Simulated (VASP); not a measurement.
Input of a VASP 6.6.1 run:

File INCAR:

```
SYSTEM = InGa2N3
ALGO     = Normal         ! electronic algorithm
EDIFF    = 1E-6           ! SCF threshold, eV
ENCUT    = 520            ! plane-wave cutoff, eV
GGA      = PS             ! functional
ISIF     = 2              ! what is computed and relaxed
ISMEAR   = 0              ! smearing method
LASPH    = .True.         ! aspherical terms in the spheres
LCHARG   = .False.        ! write CHGCAR
LREAL    = .False.        ! projectors in reciprocal space
LWAVE    = .False.        ! write WAVECAR
NBANDS   = 66             ! bands
NELM     = 60             ! most SCF steps
PREC     = Accurate       ! precision mode
SIGMA    = 0.02           ! smearing width, eV
```

Contents of KPOINTS:

```
k-points
0
Gamma
  6 6 6
  0 0 0
```

POSCAR

```
InGa2N3
1.0
    4.9530129957     -2.8568682246      0.0000000000
    4.9530129957      2.8568682246      0.0000000000
    0.0000000000      0.0000000000      5.3355942543
In Ga N
2 4 6
Direct
    0.3252227421      0.6747772579      0.9897489538
    0.6747772579      0.3252227421      0.4897489538
    0.0069945023      0.3338844484      0.9926402250
    0.6661155516      0.9930054977      0.9926402250
    0.9930054977      0.6661155516      0.4926402250
    0.3338844484      0.0069945023      0.4926402250
    0.0264767011      0.3336441491      0.3589520516
    0.6663558509      0.9735232989      0.3589520516
    0.9735232989      0.6663558509      0.8589520516
    0.3336441491      0.0264767011      0.8589520516
    0.3078788721      0.6921211279      0.3950674931
    0.6921211279      0.3078788721      0.8950674931
```

Potentials or basis: VASP PAW PBE potentials, release 64 (In_d, Ga_d, N).

The run is started by

```sh
$ cat potpaw_PBE.64/In_d/POTCAR potpaw_PBE.64/Ga_d/POTCAR potpaw_PBE.64/N/POTCAR > POTCAR
$ mpirun -np 1 vasp_std > vasp.out
```

Estimate the pressure.

-0.1 GPa.

Predict the band gap on the k mesh.

1.00 eV.

Predict the largest force.

0.034 eV/Å.

Forces on the atoms (eV/Å):
```
In   0.000 -0.002 -0.003
In   0.000  0.002 -0.003
Ga  -0.002  0.001 -0.002
Ga   0.002  0.001 -0.002
Ga   0.002 -0.001 -0.002
Ga  -0.002 -0.001 -0.002
N    0.022 -0.012 -0.007
N   -0.022 -0.012 -0.007
N   -0.022  0.012 -0.007
N    0.022  0.012 -0.007
N    0.000  0.028  0.020
N    0.000 -0.028  0.020
```

Caveat: the PAW data sets were made with another functional, which shifts forces and pressure a little; spin-orbit coupling is left out, which moves the levels of the heavy elements.

Cost: the PBEsol single point behind this (12 atoms in its input) took 23 min (wall time) on one MPI rank of Intel Xeon (Emerald Rapids). The host was shared with other jobs.
